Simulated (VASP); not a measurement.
## ZrSe2: single point with PBE+D3(BJ)

ZrSe2, a slab with vacuum:

```
Zr Se
1.0
     3.75463    0.00000    0.00000
    -1.87732    3.25161    0.00000
     0.00000    0.00000   19.78761
Zr Se
1 2
Direct
  0.00000 0.00000 0.28269
  0.33333 0.66667 0.36324
  0.66667 0.33333 0.20215
```

```json
{
  "Program": "VASP 6.6.1",
  "Task": "single point",
  "Functional": "PBE",
  "Dispersion": "D3(BJ)",
  "Potentials or basis": "VASP PAW PBE potentials, release 64 (Zr_sv, Se)",
  "Cutoff": "400 eV",
  "k mesh": "9 × 9 × 1",
  "Occupations": "gaussian, width 0.05 eV",
  "Spin": "no spin polarisation"
}
```

```
Largest force              : 0.016 eV/Å
Band gap on the k mesh     : 0.40 eV (least direct gap 1.10 eV)
Dispersion energy per atom : -0.273 eV
```

Forces on the atoms (eV/Å):
```
Zr   0.000  0.000  0.000
Se   0.000  0.000  0.016
Se   0.000  0.000 -0.016
```

Levels at points of the mesh, in eV from the valence-band top:
```
           k point  band 8  band 9  band 10  band 11  band 12  band 13  band 14  band 15  band 16  band 17
(0.00, 0.00, 0.00)   -2.51   -2.51    -1.25     0.00     0.00     1.10     1.10     1.62     4.48     4.48
```

Run time: 56 s on 1 thread of Intel Xeon 8481C, with other jobs on the host, peak memory 0.29 GiB.

Caveat: semilocal functionals underestimate gaps, and a narrow one can read as zero.
